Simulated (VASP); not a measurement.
Here is a VASP 6.6.1 calculation.

The input INCAR:

```
SYSTEM = PaTe
  PREC = Accurate
  ENCUT = 520
  EDIFF = 1E-6
  ISMEAR = 0
  SIGMA = 0.05
  LREAL = .FALSE.
  LASPH = .TRUE.
  NELM = 150
  ALGO = Normal
  ISIF = 2
  LWAVE = .FALSE.
  LCHARG = .TRUE.
  ISPIN = 2
  MAGMOM = 2 0
  LORBIT = 11
  LMAXMIX = 6
  GGA = PE
  LELF = .TRUE.
  LVHAR = .TRUE.
  NBANDS = 20
```

The input KPOINTS:

```
regular mesh
0
G
  6 6 6
  0 0 0
```

Contents of POSCAR:

```
PaTe
1.0
    4.2548141943      0.0000000000      0.0000000000
   -2.1274070972      3.6847771807      0.0000000000
    0.0000000000      0.0000000000      4.1524878526
Pa Te
1 1
Direct
    0.0000000000      0.0000000000      0.0000000000
    0.6666666667      0.3333333333      0.5000000000
```

Potentials or basis: VASP PAW PBE potentials, release 64 (Pa, Te).

Run with:

```bash
$ cat potpaw_PBE.64/Pa/POTCAR potpaw_PBE.64/Te/POTCAR > POTCAR
$ mpirun -np 1 vasp_std > vasp.out
```

(1) What does it give for the site moments?

(2) Predict the pressure.

(3) Predict the net moment.

Answers

(1) Pa +1.27; Te -0.03 μB.

(2) -5.7 GPa.

(3) 1.58 μB per cell.

Caveat: the cell stands under tension.

Time and hardware: the PBE single point behind this (2 atoms in its input) took 52 s on one MPI rank of AMD EPYC 9R45 (Zen 5). The host was shared with other jobs.
